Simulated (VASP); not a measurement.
# MnO2 (P-3m1) in VASP: a series of runs

The runs below take MnO2 through single point, with LDA.

All numbers are computed with VASP 6.6.1; they aren't measurements. Logs are shortened: lines on timing, memory, paths and dates and some standing lists are left out, and cuts for length are marked.

### Step 1. The cell of the first run

The structure is trigonal, space group P-3m1 (No. 164). Conventional cell: a = 3.036 Å, b = 3.036 Å, c = 4.890 Å, α = 90.00°, β = 90.00°, γ = 120.00°. Within 2.7 Å of Mn (site symmetry -3m) lie 6 O at 2.02 Å. O (site symmetry 3m) has 3 Mn at 2.02 Å and 3 O at 2.67 Å within 2.7 Å.

### Step 2. Single point, LDA (13.01 Å³/atom)

The input, INCAR:

```
ALGO = Normal
EDIFF = 1E-6
ENCUT = 520
GGA = CA
ISIF = 2
ISMEAR = -1
LASPH = True
LCHARG = False
LREAL = False
LWAVE = False
NBANDS = 20
NELM = 80
PREC = Accurate
SIGMA = 0.03
```

The input, KPOINTS:

```
k-points
0
Gamma
  11 11 6
```

The input, POSCAR:

```
MnO2
1.0
    3.0355672820      0.0000000000      0.0000000000
   -1.5177836410      2.6288783811      0.0000000000
    0.0000000000      0.0000000000      4.8896895737
Mn O
1 2
Direct
    0.0000000000      0.0000000000      0.5000000000
    0.6666666667      0.3333333333      0.2937074300
    0.3333333333      0.6666666667      0.7062925700
```

Potentials or basis: VASP PAW LDA potentials, release 64 (Mn_pv, O).

Launch:

```bash
$ cat potpaw_LDA.64/Mn_pv/POTCAR potpaw_LDA.64/O/POTCAR > POTCAR
$ mpirun -np 1 vasp_std > vasp.out
```

OUTCAR:

```text
EDIFF = 1E-6
   ENCUT = 520
   GGA = CA
   ISIF = 2
   ISMEAR = -1
   LASPH = True
   LREAL = False
   NELM = 80
   PREC = Accurate

 ion  position               nearest neighbor table
   1  0.000  0.000  0.500-   2 2.02   3 2.02   3 2.02   2 2.02   2 2.02   3 2.02
   2  0.667  0.333  0.294-   1 2.02   1 2.02   1 2.02
   3  0.333  0.667  0.706-   1 2.02   1 2.02   1 2.02

  LATTYP: Found a hexagonal cell.
 ALAT       =     3.0355672820
 C/A-ratio  =     1.6107992739

  Lattice vectors:

 A1 = (   3.0355672820,   0.0000000000,   0.0000000000)
 A2 = (  -1.5177836410,   2.6288783811,   0.0000000000)
 A3 = (   0.0000000000,   0.0000000000,   4.8896895737)

Analysis of symmetry for initial positions (statically):
=====================================================================
 Subroutine PRICEL returns:
 Original cell was already a primitive cell.

 Routine SETGRP: Setting up the symmetry group for a
 hexagonal supercell.

 Subroutine GETGRP returns: Found 12 space group operations
 (whereof 12 operations were pure point group operations)
 out of a pool of 24 trial point group operations.

The static configuration has the point symmetry D_3d.

Analysis of symmetry for dynamics (positions and initial velocities):
=====================================================================
 Subroutine PRICEL returns:
 Original cell was already a primitive cell.

 Routine SETGRP: Setting up the symmetry group for a
 hexagonal supercell.

 Subroutine GETGRP returns: Found 12 space group operations
 (whereof 12 operations were pure point group operations)
 out of a pool of 24 trial point group operations.

The dynamic configuration has the point symmetry D_3d.

 Subroutine INISYM returns: Found 12 space group operations
 (whereof 12 operations are pure point group operations),
 and found     1 'primitive' translations

----------------------------------------------------------------------------------------

                                     Primitive cell

  volume of cell :      39.0204

  direct lattice vectors                    reciprocal lattice vectors
     3.035567282  0.000000000  0.000000000     0.329427717  0.190195181  0.000000000
    -1.517783641  2.628878381  0.000000000     0.000000000  0.380390362  0.000000000
     0.000000000  0.000000000  4.889689574     0.000000000  0.000000000  0.204511960

  length of vectors
     3.035567282  3.035567282  4.889689574     0.380390362  0.380390362  0.204511960

  position of ions in fractional coordinates (direct lattice)
     0.000000000  0.000000000  0.500000000
     0.666666667  0.333333333  0.293707430
     0.333333333  0.666666667  0.706292570

  ion indices of the primitive-cell ions
   primitive index   ion index
                 1           1
                 2           2
                 3           3

----------------------------------------------------------------------------------------

 KPOINTS: k-points

Automatic generation of k-mesh.
 Grid dimensions read from file:
 generate k-points for:   11   11    6

 Generating k-lattice:

  Cartesian coordinates                     Fractional coordinates (reciprocal lattice)
     0.029947974  0.017290471  0.000000000     0.090909091  0.000000000  0.000000000
     0.000000000  0.034580942  0.000000000     0.000000000  0.090909091  0.000000000
     0.000000000  0.000000000  0.034085327     0.000000000  0.000000000  0.166666667

  Length of vectors
     0.034580942  0.034580942  0.034085327

  Shift w.r.t. Gamma in fractional coordinates (k-lattice)
     0.000000000  0.000000000  0.000000000

 Subroutine IBZKPT returns following result:
 ===========================================

 Found     84 irreducible k-points:

 Following reciprocal coordinates:
            Coordinates               Weight
  0.000000  0.000000  0.000000      1.000000
  0.090909  0.000000  0.000000      6.000000
  0.181818  0.000000  0.000000      6.000000
  0.272727  0.000000  0.000000      6.000000
  0.363636  0.000000  0.000000      6.000000
  0.454545  0.000000  0.000000      6.000000
[... 16 lines left out ...]
  0.000000  0.272727  0.166667      6.000000
  0.363636  0.000000  0.166667      6.000000
 [... further k-points ...]
   k-points           NKPTS =     84   k-points in BZ     NKDIM =     84   number of bands    NBANDS=     20
   number of dos      NEDOS =    301   number of ions     NIONS =      3
   total plane-waves  NPLWV =  20736
   dimension x,y,z NGX =    24 NGY =   24 NGZ =   36
   dimension x,y,z NGXF=    48 NGYF=   48 NGZF=   72
   ions per type =               1   2
   NGX,Y,Z   is equivalent  to a cutoff of  13.14, 13.14, 12.24 a.u.
   NGXF,Y,Z  is equivalent  to a cutoff of  26.29, 26.29, 24.48 a.u.
 SYSTEM =  unknown system
   PREC   = accura    normal or accurate (medium, high low for compatibility)
   ISTART =      0    job   : 0-new  1-cont  2-samecut
   ICHARG =      2    charge: 1-file 2-atom 10-const
   ISPIN  =      1    spin polarized calculation?
   LNONCOLLINEAR =      F non collinear calculations
   LSORBIT =      F    spin-orbit coupling
   LASPH  =      T    aspherical Exc in radial PAW
   ENCUT  =  520.0 eV  38.22 Ry    6.18 a.u.   5.64  5.64  9.09*2*pi/ulx,y,z
   NELM   =     80;   NELMIN=  2; NELMDL= -5     # of ELM steps
   EDIFF  = 0.1E-05   stopping-criterion for ELM
   LREAL  =      F    real-space projection
   EDIFFG = 0.1E-04   stopping-criterion for IOM
   NSW    =      0    number of steps for IOM
   IBRION =     -1    ionic relax: 0-MD 1-quasi-New 2-CG
   NFREE  =      0    steps in history (QN), initial steepest desc. (CG)
   ISIF   =      2    stress and relaxation
   ISYM   =      2    0-nonsym 1-usesym 2-fastsym
   POTIM  = 0.5000    time-step for ionic-motion
   TEBEG  =    0.0;   TEEND  =   0.0 temperature during run
   PSTRESS=    0.0 pullay stress
   NELECT =      25.0000    total number of electrons
   NUPDOWN=      -1.0000    fix difference up-down
   EMIN   =  10.00;   EMAX   =-10.00  energy-range for DOS
   EFERMI =   0.00;   METHOD = LEGACY
   ISMEAR =    -1;   SIGMA  =   0.03  broadening in eV -4-tet -1-fermi 0-gaus
   EFERMI_NEDOS =   21; number of points for ismear=-14 and -15
   IALGO  =     38    algorithm
   IMIX   =      4    mixing-type and parameters
     AMIX     =   0.40;   BMIX     =  1.00
     AMIX_MAG =   1.60;   BMIX_MAG =  1.00
  volume/ion in A,a.u.               =      13.01        87.77
  Fermi-wavevector in a.u.,A,eV,Ry     =   1.411316  2.667001 27.100262  1.991813
  Thomas-Fermi vector in A             =   2.533180
   LORBIT       =      0    0 simple, 1 ext, 2 COOP (PROOUT), +10 PAW based schemes
   GGA     = CA    functional components
   LHFCALC =     F    Hartree Fock is set to
   AEXX    =    0.0000 exact exchange contribution
   IVDW    =     0    specifies the selected vdW correction
   LEPSILON=     F    determine dielectric tensor
   LRPA    =     F    only Hartree local field effects (RPA)
 non-spin polarized calculation
  energy-cutoff  :      520.00
  volume of cell :       39.02
 maximum number of plane-waves:      1087
 NGX is ok and might be reduce to    24
   NGX = 11   NGY = 11   NGZ = 19

 number of electron      25.0000014 magnetization

 Free energy of the ion-electron system (eV)
  ---------------------------------------------------
  ext. energy  EPLUGINS =         0.00000000
  ---------------------------------------------------
  free energy    TOTEN  =       -24.16110395 eV

  energy without entropy =      -24.14230314  energy(sigma->0) =      -24.15170354

 E-fermi :   1.2726     XC(G=0): -10.5222

 val. band max:        1.2590073852   @ k =   0.2727   0.1818   0.3333
 cond. band min:       1.2742108534   @ k =   0.3636   0.1818   0.0000
 fundamental gap:      0.0152034682
 Fermi energy:         1.2725661582

 k-point     1 :       0.0000    0.0000    0.0000
  band No.  band energies     occupation
      1     -46.9643      2.00000
      2     -46.9643      2.00000
      3     -46.7970      2.00000
      4     -17.0355      2.00000
      5     -15.3900      2.00000
      6      -3.7050      2.00000
[... 12 lines left out ...]
     19      14.0633      0.00000
     20      19.0915      0.00000

 k-point     2 :       0.0909    0.0000    0.0000
  band No.  band energies     occupation
      1     -46.9711      2.00000
      2     -46.9659      2.00000
      3     -46.7959      2.00000
      4     -16.9587      2.00000
      5     -15.4044      2.00000
      6      -3.6023      2.00000
[... 12 lines left out ...]
     19      14.0971      0.00000
     20      18.1767      0.00000

 k-point     3 :       0.1818    0.0000    0.0000
  band No.  band energies     occupation
      1     -46.9893      2.00000
      2     -46.9701      2.00000
      3     -46.7930      2.00000
      4     -16.7452      2.00000
      5     -15.4459      2.00000
      6      -3.4115      2.00000
[... 12 lines left out ...]
     19      14.1921      0.00000
     20      16.5834      0.00000

 k-point     4 :       0.2727    0.0000    0.0000
  band No.  band energies     occupation
      1     -47.0130      2.00000
      2     -46.9755      2.00000
      3     -46.7891      2.00000
      4     -16.4440      2.00000
      5     -15.5089      2.00000
      6      -3.4919      2.00000
[... 12 lines left out ...]
     19      14.3200      0.00000
     20      15.1504      0.00000

 k-point     5 :       0.3636    0.0000    0.0000
  band No.  band energies     occupation
      1     -47.0348      2.00000
      2     -46.9806      2.00000
      3     -46.7856      2.00000
      4     -16.1287      2.00000
      5     -15.5900      2.00000
      6      -3.8474      2.00000
[... 12 lines left out ...]
     19      14.0570      0.00000
     20      14.7440      0.00000

 k-point     6 :       0.4545    0.0000    0.0000
  band No.  band energies     occupation
      1     -47.0476      2.00000
      2     -46.9836      2.00000
      3     -46.7835      2.00000
      4     -15.8711      2.00000
      5     -15.6999      2.00000
      6      -4.2032      2.00000
[... 12 lines left out ...]
     19      14.1751      0.00000
     20      15.3546      0.00000

 k-point     7 :       0.0909    0.0909    0.0000
  band No.  band energies     occupation
      1     -46.9832      2.00000
      2     -46.9692      2.00000
      3     -46.7939      2.00000
      4     -16.8134      2.00000
      5     -15.4324      2.00000
      6      -3.4094      2.00000
[... 12 lines left out ...]
     19      14.1629      0.00000
     20      17.0781      0.00000
[... 277 lines left out ...]
 k-point    20 :       0.1818    0.0000    0.1667
  band No.  band energies     occupation
      1     -46.9893      2.00000
      2     -46.9701      2.00000
      3     -46.7930      2.00000
      4     -16.7255      2.00000
      5     -15.4725      2.00000
      6      -3.4581      2.00000
[... 12 lines left out ...]
     19      14.3859      0.00000
     20      16.6960      0.00000

 k-point    21 :       0.0000    0.1818    0.1667
  band No.  band energies     occupation
      1     -46.9893      2.00000
      2     -46.9701      2.00000
      3     -46.7930      2.00000
      4     -16.7278      2.00000
      5     -15.4690      2.00000
      6      -3.5246      2.00000
[... 12 lines left out ...]
     19      14.3196      0.00000
     20      16.6585      0.00000

 k-point    22 :       0.2727    0.0000    0.1667
  band No.  band energies     occupation
      1     -47.0130      2.00000
      2     -46.9756      2.00000
      3     -46.7892      2.00000
      4     -16.4246      2.00000
      5     -15.5326      2.00000
      6      -3.5206      2.00000
[... 12 lines left out ...]
     19      14.8307      0.00000
     20      15.3179      0.00000

 k-point    23 :       0.0000    0.2727    0.1667
  band No.  band energies     occupation
      1     -47.0130      2.00000
      2     -46.9756      2.00000
      3     -46.7892      2.00000
      4     -16.4322      2.00000
      5     -15.5222      2.00000
      6      -3.6051      2.00000
[... 12 lines left out ...]
     19      14.5486      0.00000
     20      15.3025      0.00000

 k-point    24 :       0.3636    0.0000    0.1667
  band No.  band energies     occupation
      1     -47.0348      2.00000
      2     -46.9806      2.00000
      3     -46.7856      2.00000
      4     -16.1094      2.00000
      5     -15.6109      2.00000
      6      -3.8714      2.00000
[... 12 lines left out ...]
     19      14.0855      0.00000
     20      15.6121      0.00000

 [... further k-points ...]

------------------------ aborting loop because EDIFF is reached ----------------------------------------

  FORCE on cell =-STRESS in cart. coord.  units (eV):
  Direction    XX          YY          ZZ          XY          YZ          ZX
  --------------------------------------------------------------------------------------
  -------------------------------------------------------------------------------------
  Total      -10.5297556    -10.5297556     -5.8983751      0.0000000      0.0000000      0.0000000
  in kB     -432.3517574   -432.3517574   -242.1872764      0.0000000      0.0000000      0.0000000
  external PRESSURE =    -368.9635971 kB  Pullay stress =       0.0000000 kB

 VOLUME and BASIS-vectors are now :
 -----------------------------------------------------------------------------
  energy-cutoff  :      520.00
  volume of cell :       39.02
      direct lattice vectors                 reciprocal lattice vectors
     3.035567282  0.000000000  0.000000000     0.329427717  0.190195181  0.000000000
    -1.517783641  2.628878381  0.000000000     0.000000000  0.380390362  0.000000000
     0.000000000  0.000000000  4.889689574     0.000000000  0.000000000  0.204511960

 POSITION                                       TOTAL-FORCE (eV/Angst)
 -----------------------------------------------------------------------------------
      0.00000      0.00000      2.44484        -0.000000      0.000000      0.000000
      1.51778      0.87629      1.43614         0.000000      0.000000      2.708455
     -0.00000      1.75259      3.45355        -0.000000     -0.000000     -2.708455
 -----------------------------------------------------------------------------------
    total drift:                               -0.000000      0.000000      0.000000

  FREE ENERGIE OF THE ION-ELECTRON SYSTEM (eV)
  ---------------------------------------------------
  free  energy   TOTEN  =       -24.1611039463 eV

  energy  without entropy=      -24.1423031373  energy(sigma->0) =      -24.15170354
```

It took 50 s on 1 thread of AMD EPYC 7R13 (Zen 3), shared host; peak memory 0.15 GiB.

Results:

```
Free energy            : -24.1611 eV
Pressure               : -36.9 GPa
Largest force          : 2.708 eV/Å
Band gap on the k mesh : zero (an odd number of electrons rules out a gap without spin polarisation)
```

Forces in eV/Å, atoms in the order of the input:
```
Mn   0.000  0.000  0.000
O    0.000  0.000  2.708
O    0.000  0.000 -2.708
```

Stress tensor (GPa, compression positive):
```
-43.24   0.00   0.00
  0.00 -43.24   0.00
  0.00   0.00 -24.22
```

Levels at points of the mesh, in eV from the Fermi level:
| k point | band 11 | band 12 | band 13 | band 14 | band 15 | band 16 |
| --- | --- | --- | --- | --- | --- | --- |
| (0.00, 0.00, 0.00) | -1.15 | -0.62 | -0.62 | 0.65 | 2.60 | 2.60 |
| (0.00, 0.00, 0.50) | -1.48 | -0.63 | -0.63 | 0.75 | 2.63 | 2.63 |

Caveat: the cell stands under tension; an odd number of electrons without spin polarisation forces a metal; a magnetic or distorted state may lie lower; the run has no spin polarisation; semilocal functionals often make such compounds metallic where correlation or magnetic order opens a gap, which also shifts bond lengths.

### Step 3. Single point, LDA, collinear spin, ferromagnetic start (7.59 Å³/atom)

This run uses another cell than the first one, of 7.59 Å³/atom.

The input, INCAR:

```
SYSTEM = MnO2
  PREC = Accurate
  ENCUT = 520
  EDIFF = 1E-6
  ISMEAR = -1
  SIGMA = 0.03
  LREAL = .FALSE.
  LASPH = .TRUE.
  NELM = 150
  ALGO = Normal
  ISIF = 2
  LWAVE = .FALSE.
  LCHARG = .TRUE.
  ISPIN = 2
  MAGMOM = 4 0 0
  LORBIT = 11
  LMAXMIX = 4
  GGA = CA
  LELF = .TRUE.
  LVHAR = .TRUE.
  NBANDS = 24
```

The input, KPOINTS:

```
regular mesh
0
G
  11 11 6
  0 0 0
```

The input, POSCAR:

```
MnO2
1.0
    2.5363671977      0.0000000000      0.0000000000
   -1.2681835988      2.1965584265      0.0000000000
    0.0000000000      0.0000000000      4.0855784404
Mn O
1 2
Direct
    0.0000000000      0.0000000000      0.5000000000
    0.6666666667      0.3333333333      0.2937074300
    0.3333333333      0.6666666667      0.7062925700
```

Potentials or basis: VASP PAW LDA potentials, release 64 (Mn_pv, O).

Launch:

```bash
$ cat potpaw_LDA.64/Mn_pv/POTCAR potpaw_LDA.64/O/POTCAR > POTCAR
$ mpirun -np 1 vasp_std > vasp.out
```

It took 78 s on 1 thread of AMD EPYC 7R13 (Zen 3), shared host; peak memory 0.15 GiB.

It converged, with:

| Property | Result |
| --- | --- |
| Free energy | -23.3238 eV |
| Pressure | 135.8 GPa |
| Largest force | 7.665 eV/Å |
| Net moment | 2.07 μB per cell |
| Site moments | Mn +1.78; O +0.12 μB |
| Valence electrons inside the program's atomic spheres | Mn 13.08; O 5.21 |

Forces in eV/Å, atoms in the order of the input:
```
Mn   0.000  0.000  0.000
O    0.000  0.000 -7.665
O    0.000  0.000  7.665
```

Stress tensor (GPa, compression positive):
```
157.11   0.00   0.00
  0.00 157.11   0.00
  0.00   0.00  93.24
```

Levels at points of the mesh, in eV from the Fermi level:
Spin up:
```csv
k point,band 9,band 10,band 11,band 12,band 13,band 14,band 15,band 16,band 17,band 18
"(0.00, 0.00, 0.00)",-2.90,-2.75,-2.75,-2.61,-2.61,0.52,4.50,4.50,9.15,11.67
"(0.00, 0.00, 0.50)",-5.11,-2.83,-2.83,-2.63,-2.63,1.16,4.61,4.61,10.84,13.19
```
Spin down:
```
           k point  band 9  band 10  band 11  band 12  band 13  band 14
(0.00, 0.00, 0.00)   -2.63    -2.48    -2.48    -0.83    -0.83     1.85
(0.00, 0.00, 0.50)   -4.89    -2.57    -2.57    -0.84    -0.84     2.40
```

Caveat: the cell stands under pressure; a cell with one magnetic atom can't hold antiferromagnetic order, which such compounds often take; semilocal functionals often make such compounds metallic where correlation or magnetic order opens a gap, which also shifts bond lengths; forces of over 1 eV/Å act on the atoms, so gaps and moduli don't describe the material at rest. With open d or f shells a metallic result of LDA can be an artefact of self-interaction; +U or a hybrid may open a gap.
